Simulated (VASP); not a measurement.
Set up this calculation in VASP 6.6.1, as the native input.

```yaml
Task: single point
Functional: PBE
Dispersion: D3(BJ)
Potentials_or_basis: VASP PAW PBE potentials, release 64 (N)
Cutoff: 520 eV
k_mesh: 1 × 1 × 1
Occupations: fermi-dirac, width 0.02 eV
Spin: no spin polarisation
Dipole_correction: no
Further_INCAR_settings: LREAL = Auto; ALGO = Normal; EDIFF = 1e-06; NBANDS = 54
```

The structure of N lies in POSCAR:

```
N
1.0
    7.9916580000      0.0000000000      0.0000000000
    0.0000000000      7.9916580000      0.0000000000
    0.0000000000      0.0000000000      7.9916580000
N
16
Direct
    0.5268409484      0.9877163416      0.8905828485
    0.4572205972      0.9215958921      0.7914253048
    0.9884549864      0.0644134003     -0.0357083339
    0.9591355418      0.0969199227      0.0951953061
    0.3624506758      0.1945779112      0.3002858008
    0.3777318048      0.2851341586      0.1973369222
    0.6943465880      0.4387783160      0.7645672335
    0.6282726892      0.3836263324      0.6567252422
    0.8258140417     -0.0414935552      0.5219097529
    0.7390107600      0.0343776281      0.4462883875
    1.0119908339      0.6497059045      0.2284281897
    0.8781228059      0.6162366696      0.2270642065
    0.0951531515      0.3692834104      0.5954802493
    0.1854635069      0.3150410030      0.6846236201
    0.4513310251      0.6764220410      0.3815412702
    0.4398126434      0.7567673236      0.2700298996
```

The input as run:

INCAR

```
ALGO     = Normal         # electronic algorithm
EDIFF    = 1E-6           # SCF threshold, eV
ENCUT    = 520            # plane-wave cutoff, eV
GGA      = PE             # functional
ISIF     = 2              # what is computed and relaxed
ISMEAR   = -1             # smearing method
IVDW     = 12             # dispersion correction
LASPH    = True           # aspherical terms in the spheres
LCHARG   = False          # write CHGCAR
LREAL    = Auto         
LWAVE    = False          # write WAVECAR
NBANDS   = 54             # bands
NELM     = 80             # most SCF steps
PREC     = Accurate       # precision mode
SIGMA    = 0.02           # smearing width, eV
```

KPOINTS

```
k-points
0
Gamma
  1 1 1
```

Potentials or basis: VASP PAW PBE potentials, release 64 (N).

The run is started by

```console
$ cat potpaw_PBE.64/N/POTCAR > POTCAR
$ mpirun -np 1 vasp_gam > vasp.out
```

It gave:

```json
{
 "Pressure": "1.2 GPa",
 "Largest force": "1.807 eV/Å",
 "Dispersion energy per atom": "-0.036 eV"
}
```

Caveat: the k points lie up to 0.79 Å⁻¹ apart; the standard files for N, O and F lose accuracy on very short bonds.

Wall time 65 s on 1 thread of Intel(R) Xeon(R) Platinum 8488C (Sapphire Rapids) (shared host), peak memory 0.41 GiB.
